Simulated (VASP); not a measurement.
# Ti6O13 (a cell with a defect) in VASP: a series of runs

Ti6O13 (a cell with a defect) is run at these levels: PBE; tasks: single point.

All numbers are computed with VASP 6.6.1; they aren't measurements. Logs are shortened: lines on timing, memory, paths and dates and some standing lists are left out, and cuts for length are marked.

### 1 The cell of the first run

The cell holds a defect, 19 atoms: a = 5.565 Å, b = 5.565 Å, c = 7.241 Å, α = 85.36°, β = 97.91°, γ = 64.46°.

### 2 Single point, PBE, collinear spin, zero start

Input file INCAR:

```
SYSTEM = Ti6O13
PREC = Accurate
ENCUT = 520
EDIFF = 1E-6
ISMEAR = 0
SIGMA = 0.05
LREAL = Auto
LASPH = .True.
NELM = 150
ALGO = Normal
ISIF = 2
LWAVE = .False.
LCHARG = .False.
ISPIN = 2
MAGMOM = 0 0 0 0 0 0 0 0 0 0 0 0 0 0 0 0 0 0 0
LORBIT = 11
LMAXMIX = 4
GGA = PE
NBANDS = 94
```

Input file KPOINTS:

```
regular mesh
0
Gamma
  3 3 2
  0 0 0
```

Input file POSCAR:

```
Ti6O13
1.0
   -2.9684730000     -4.7076070000      0.0000000000
    2.9680560000     -4.7076070000      0.0000000000
    1.4835700000      0.2423530000      7.0834650000
Ti O
6 13
Direct
    0.8793918976      0.5625754137      0.6685223969
    0.1240835600      0.4097045108      0.3273467152
    0.5159056842      0.5019481709      0.0061188980
    0.4056696132      0.1022785217      0.7171241758
    0.5778988891      0.9031182059      0.3047391354
    0.9892174090     -0.0178689572      0.0004281803
    0.8004105479      0.3607778980      0.8639127884
    0.0596770872      0.2426272890      0.5533836900
    0.7298018089      0.5981417730      0.1686362536
    0.2700887858      0.4190356870      0.8060481699
    0.9465754268      0.7322288309      0.4503046179
    0.2050461960      0.6255438182      0.1360798705
    0.3114426799      0.8825098333      0.8777783189
    0.4823244205      0.8126679092      0.5439501713
    0.1967787971      0.1063891877      0.1932335375
    0.7975396909      0.8828332906      0.8058105743
    0.4774067477      0.2150944759      0.4503579816
    0.6799340739      0.1204497685      0.1247047878
    0.5710784283      0.5571725485      0.4908798166
```

Potentials or basis: VASP PAW PBE potentials, release 64 (Ti_sv, O).

Launch:

```sh
$ cat potpaw_PBE.64/Ti_sv/POTCAR potpaw_PBE.64/O/POTCAR > POTCAR
$ mpirun -np 1 vasp_std > vasp.out
```

OUTCAR:

```text
SYSTEM = Ti6O13
   PREC = Accurate
   ENCUT = 520
   EDIFF = 1E-6
   ISMEAR = 0
   LREAL = Auto
   LASPH = .True.
   NELM = 150
   ISIF = 2
   ISPIN = 2
   LORBIT = 11
   GGA = PE

 ion  position               nearest neighbor table
   1  0.879  0.563  0.669-  11 1.94   7 1.95   8 1.95  19 2.01  16 2.02  10 2.03  14 2.06   4 2.89

   2  0.124  0.410  0.327-  17 1.83  15 1.93   8 1.97  12 1.98  11 1.99   9 2.09   5 2.90
   3  0.516  0.502  0.006-   9 1.83   7 1.92  12 1.97  18 1.97  13 1.99  10 2.07
   4  0.406  0.102  0.717-  10 1.81  13 1.90   8 1.91  16 1.96  14 2.06  17 2.13   1 2.89
   5  0.578  0.903  0.305-  15 1.93  11 1.95   9 1.96  14 1.97  18 2.01  17 2.02  19 2.28   2 2.90

   6  0.989  0.982  0.000-  16 1.91  12 1.91  18 1.94  13 1.99   7 2.00  15 2.04
   7  0.800  0.361  0.864-   3 1.92   1 1.95   6 2.00
   8  0.060  0.243  0.553-   4 1.91   1 1.95   2 1.97
   9  0.730  0.598  0.169-   3 1.83   5 1.96   2 2.09
  10  0.270  0.419  0.806-   4 1.81   1 2.03   3 2.07
  11  0.947  0.732  0.450-   1 1.94   5 1.95   2 1.99
  12  0.205  0.626  0.136-   6 1.91   3 1.97   2 1.98
  13  0.311  0.883  0.878-   4 1.90   3 1.99   6 1.99
  14  0.482  0.813  0.544-  19 1.40   5 1.97   1 2.06   4 2.06
  15  0.197  0.106  0.193-   2 1.93   5 1.93   6 2.04
  16  0.798  0.883  0.806-   6 1.91   4 1.96   1 2.02
  17  0.477  0.215  0.450-   2 1.83   5 2.02   4 2.13
  18  0.680  0.120  0.125-   6 1.94   3 1.97   5 2.01
  19  0.571  0.557  0.491-  14 1.40   1 2.01   5 2.28

  LATTYP: Found a triclinic cell.
 ALAT       =     5.9365290000
 B/A-ratio  =     1.8847555920
 C/A-ratio  =     0.9374421142
 COS(alpha) =     0.0161650498
 COS(beta)  =     0.5333288007
 COS(gamma) =     0.6632848509

  Lattice vectors:

 A1 = (  -5.9365290000,   0.0000000000,   0.0000000000)
 A2 = (  -7.4214320000,  -4.4652540000,   7.0834650000)
 A3 = (  -2.9680560000,   4.7076070000,   0.0000000000)

Analysis of symmetry for initial positions (statically):
=====================================================================
 Subroutine PRICEL returns:
 Original cell was already a primitive cell.

 Routine SETGRP: Setting up the symmetry group for a
 triclinic supercell.

 Subroutine GETGRP returns: Found  1 space group operations
 (whereof  1 operations were pure point group operations)
 out of a pool of  2 trial point group operations.

The static configuration has the point symmetry C_1 .

Analysis of symmetry for dynamics (positions and initial velocities):
=====================================================================
 Subroutine PRICEL returns:
 Original cell was already a primitive cell.

 Routine SETGRP: Setting up the symmetry group for a
[... 185 lines left out ...]
  ---------------------------------------------------
  free energy    TOTEN  =      -163.01533771 eV

  energy without entropy =     -163.01533771  energy(sigma->0) =     -163.01533771

 E-fermi :   5.1743     XC(G=0): -11.2432

 val. band max:        4.8442829674   @ k =   0.0000   0.3333   0.0000
 cond. band min:       6.6299887045   @ k =   0.0000   0.0000   0.0000
 fundamental gap:      1.7857057371
 Fermi energy:         5.1742824059

 spin component 1

 k-point     1 :       0.0000    0.0000    0.0000
  band No.  band energies     occupation
      1     -52.4046      1.00000
      2     -52.2842      1.00000
      3     -52.2275      1.00000
      4     -52.1340      1.00000
      5     -52.0832      1.00000
      6     -52.0392      1.00000
[... 889 lines left out ...]
     86       7.9115      0.00000
     87       7.9911      0.00000
 Fermi energy:         5.1742824059

 spin component 2

 k-point     1 :       0.0000    0.0000    0.0000
  band No.  band energies     occupation
      1     -52.4046      1.00000
      2     -52.2842      1.00000
      3     -52.2275      1.00000
      4     -52.1340      1.00000
      5     -52.0832      1.00000
      6     -52.0392      1.00000
[... 889 lines left out ...]
     86       7.9115      0.00000
     87       7.9911      0.00000
 [bands above 87 left out]

------------------------ aborting loop because EDIFF is reached ----------------------------------------

  FORCE on cell =-STRESS in cart. coord.  units (eV):
  Direction    XX          YY          ZZ          XY          YZ          ZX
  --------------------------------------------------------------------------------------
  -------------------------------------------------------------------------------------
  Total       16.1903553     11.5557312     10.7750100     -3.6896447     -2.2554131      3.6464499
  in kB      131.0353330     93.5253769     87.2066731    -29.8618410    -18.2540035     29.5122480
  external PRESSURE =     103.9224610 kB  Pullay stress =       0.0000000 kB

 VOLUME and BASIS-vectors are now :
 -----------------------------------------------------------------------------
  energy-cutoff  :      520.00
  volume of cell :      197.96
      direct lattice vectors                 reciprocal lattice vectors
    -2.968473000 -4.707607000  0.000000000    -0.168448600 -0.106203614  0.038913731
     2.968056000 -4.707607000  0.000000000     0.168448600 -0.106218536 -0.031645940
     1.483570000  0.242353000  7.083465000     0.000000000  0.000000000  0.141173846

 POSITION                                       TOTAL-FORCE (eV/Angst)
 -----------------------------------------------------------------------------------
      0.05110     -6.62620      4.73546         0.043750      0.002879      0.138257
      1.33333     -2.43353      2.31875         0.047485      0.097540     -0.075711
     -0.03256     -4.79017      0.04334         0.038880      0.015969     -0.014782
      0.16325     -2.21742      5.07972        -0.007653     -0.068385     -0.059298
      1.41713     -6.89819      2.15861         0.022006     -0.177454      0.009329
     -0.02081     -9.28023      0.00303        -0.026890     -0.056967     -0.006457
[... 11 lines left out ...]
     -1.47586     -3.73767      0.88334         0.017004      0.087243      0.040414
      0.68674     -5.19240      3.47713        -0.374819      0.002570     -0.068118
 -----------------------------------------------------------------------------------
    total drift:                               -0.021402     -0.013411      0.011595

  FREE ENERGIE OF THE ION-ELECTRON SYSTEM (eV)
  ---------------------------------------------------
  free  energy   TOTEN  =      -163.0153377102 eV

  energy  without entropy=     -163.0153377102  energy(sigma->0) =     -163.01533771

 total charge

# of ion       s       p       d       tot
------------------------------------------
    1        2.210   6.287   1.814  10.311
    2        2.224   6.294   1.798  10.316
    3        2.228   6.305   1.761  10.294
    4        2.232   6.293   1.849  10.374
    5        2.210   6.284   1.785  10.279
    6        2.222   6.296   1.720  10.239
[... 11 lines left out ...]
   18        1.570   3.494   0.000   5.064
   19        1.626   3.303   0.000   4.928
--------------------------------------------------
tot         33.878  82.983  10.728 127.589

 magnetization (x)

# of ion       s       p       d       tot
------------------------------------------
    1       -0.000  -0.000   0.000   0.000
    2       -0.000   0.000   0.000   0.000
    3        0.000  -0.000   0.000   0.000
    4       -0.000  -0.000   0.000   0.000
    5       -0.000  -0.000   0.000   0.000
    6        0.000  -0.000   0.000   0.000
[... 11 lines left out ...]
   18       -0.000  -0.000   0.000  -0.000
   19       -0.000  -0.000   0.000  -0.000
--------------------------------------------------
tot         -0.000  -0.000   0.000  -0.000
```

Wall time 13 min (1 thread of Intel Xeon Platinum 8488C (Sapphire Rapids), shared host); peak memory 0.49 GiB.

What came out:

- Free energy: -163.0153 eV
- Pressure: 10.4 GPa
- Largest force: 0.401 eV/Å
- Band gap on the k mesh: 1.79 eV
- Net moment: 0.00 μB per cell
- Valence electrons inside the program's atomic spheres: Ti 10.31, 10.32, 10.29, 10.37, 10.28, 10.24; O 5.08, 5.07, 5.09, 5.06, 5.05, 4.93 (each value once)

Forces in eV/Å, atoms in the order of the input:
```
Ti   0.044  0.003  0.138
Ti   0.047  0.098 -0.076
Ti   0.039  0.016 -0.015
Ti  -0.008 -0.068 -0.059
Ti   0.022 -0.177  0.009
Ti  -0.027 -0.057 -0.006
O   -0.035 -0.004 -0.059
O   -0.039  0.075 -0.047
O   -0.063 -0.031 -0.008
O    0.034 -0.013  0.001
O   -0.021 -0.050 -0.045
O   -0.017  0.084  0.049
O    0.015  0.036  0.012
O    0.345 -0.105  0.176
O    0.028  0.073 -0.040
O    0.014  0.039 -0.028
O   -0.021 -0.007  0.026
O    0.017  0.087  0.040
O   -0.375  0.003 -0.068
```

Stress tensor (GPa, compression positive):
```
13.10 -2.99  2.95
-2.99  9.35 -1.83
 2.95 -1.83  8.72
```

Levels at points of the mesh, in eV from the valence-band top:
Spin up:
```csv
k point,band 72,band 73,band 74,band 75,band 76,band 77,band 78,band 79
"(0.00, 0.00, 0.00)",-1.02,-0.74,-0.67,-0.52,1.79,1.99,2.08,2.22
"(0.00, 0.00, 0.50)",-1.00,-0.83,-0.66,-0.53,1.83,1.94,1.98,2.35
```
Spin down:
```
           k point  band 73  band 74  band 75  band 76  band 77  band 78
(0.00, 0.00, 0.00)    -0.74    -0.67    -0.52     1.79     1.99     2.08
(0.00, 0.00, 0.50)    -0.83    -0.66    -0.53     1.83     1.94     1.98
```

Caveat: the k points lie up to 0.44 Å⁻¹ apart.

### 3 Single point, PBE, collinear spin, zero start

Input file INCAR:

```
SYSTEM = Ti6O13
ALGO = Normal ; EDIFF = 1E-6
ENCUT = 520 ; GGA = PE
ISIF = 2 ; ISMEAR = 0
ISPIN = 2 ; LASPH = .TRUE.
LCHARG = .FALSE. ; LMAXMIX = 4
LORBIT = 11 ; LREAL = Auto
LWAVE = .FALSE. ; MAGMOM = 0 0 0 0 0 0 0 0 0 0 0 0 0 0 0 0 0 0 0
NBANDS = 94 ; NELM = 150
PREC = Accurate ; SIGMA = 0.05
```

Input file KPOINTS:

```
k-points
0
G
  3 3 2
  0 0 0
```

Input file POSCAR:

```
Ti6O13
1.0
   -2.9684730000     -4.7076070000      0.0000000000
    2.9680560000     -4.7076070000      0.0000000000
    1.4835700000      0.2423530000      7.0834650000
Ti O
6 13
Direct
    0.9104855912      0.5837393047      0.6694102392
    0.0949203737      0.4394510788      0.3040679950
    0.5143290859      0.5167061092     -0.0072889469
    0.4125771711      0.0784704675      0.6713855437
    0.5892268080      0.9455319100      0.3012666823
    1.0005567617      0.0047347076     -0.0066920638
    0.8049649183      0.3797607061      0.8640068102
    0.0391235152      0.2685839143      0.5419023035
    0.7027143310      0.6068084249      0.1856981011
    0.2684599147      0.3460056278      0.8647356908
    0.9545929430      0.7533158187      0.4332945811
    0.1878892106      0.6413781092      0.1272261527
    0.3105010218      0.8755109346      0.8653500794
    0.5363520084      0.7714928025      0.5423839886
    0.1994997088      0.1189884084      0.1829723165
    0.7973475873      0.9020136533      0.7949720935
    0.4686933018      0.2442490180      0.4324363853
    0.6971859095      0.1271661846      0.1218952871
    0.3264433930      0.4737111357      0.7068741075
```

Potentials or basis: VASP PAW PBE potentials, release 64 (Ti_sv, O).

Launch:

```sh
$ cat potpaw_PBE.64/Ti_sv/POTCAR potpaw_PBE.64/O/POTCAR > POTCAR
$ mpirun -np 1 vasp_std > vasp.out
```

Run time: 9.6 min. Hardware: 1 thread of Intel Xeon Platinum 8488C (Sapphire Rapids), shared host; peak memory 0.48 GiB.

Results (log left out):

| Property | Result |
| --- | --- |
| Free energy | -163.7643 eV |
| Pressure | 9.7 GPa |
| Largest force | 0.374 eV/Å |
| Band gap on the k mesh | 2.40 eV |
| Net moment | 0.00 μB per cell |
| Valence electrons inside the program's atomic spheres | Ti 10.28, 10.29, 10.30, 10.27, 10.32 (each value once); O 5.08, 5.05, 4.98, 5.07, 5.09, 4.95 (each value once) |

Forces in eV/Å, atoms in the order of the input:
```
Ti   0.004  0.039  0.026
Ti   0.001  0.006 -0.026
Ti   0.021  0.041  0.006
Ti  -0.004  0.027  0.038
Ti  -0.002  0.023 -0.040
Ti  -0.009 -0.018 -0.025
O   -0.028 -0.016 -0.013
O    0.011  0.054 -0.015
O   -0.003 -0.014  0.022
O    0.009  0.215  0.300
O   -0.002 -0.060  0.012
O   -0.006 -0.004 -0.003
O    0.027 -0.015 -0.026
O   -0.010  0.072 -0.030
O   -0.001  0.001 -0.020
O   -0.001 -0.019  0.026
O    0.003 -0.067  0.020
O   -0.002  0.002  0.007
O   -0.009 -0.269 -0.259
```

Stress tensor (GPa, compression positive):
```
 8.22  0.11 -0.02
 0.11  9.66 -1.89
-0.02 -1.89 11.16
```

Levels at points of the mesh, in eV from the valence-band top:
Spin up:
| k point | band 71 | band 72 | band 73 | band 74 | band 75 | band 76 | band 77 | band 78 | band 79 | band 80 |
| --- | --- | --- | --- | --- | --- | --- | --- | --- | --- | --- |
| (0.00, 0.00, 0.00) | -0.55 | -0.53 | -0.44 | -0.21 | -0.08 | 2.40 | 2.67 | 2.81 | 2.84 | 2.87 |
| (0.00, 0.00, 0.50) | -0.74 | -0.64 | -0.49 | -0.44 | -0.14 | 2.60 | 2.65 | 2.76 | 2.80 | 2.99 |
Spin down:
| k point | band 72 | band 73 | band 74 | band 75 | band 76 | band 77 | band 78 | band 79 |
| --- | --- | --- | --- | --- | --- | --- | --- | --- |
| (0.00, 0.00, 0.00) | -0.53 | -0.44 | -0.21 | -0.08 | 2.40 | 2.67 | 2.81 | 2.84 |
| (0.00, 0.00, 0.50) | -0.64 | -0.49 | -0.44 | -0.14 | 2.60 | 2.65 | 2.76 | 2.80 |

Caveat: the k points lie up to 0.44 Å⁻¹ apart.

(Continued in part 2 of 2.)
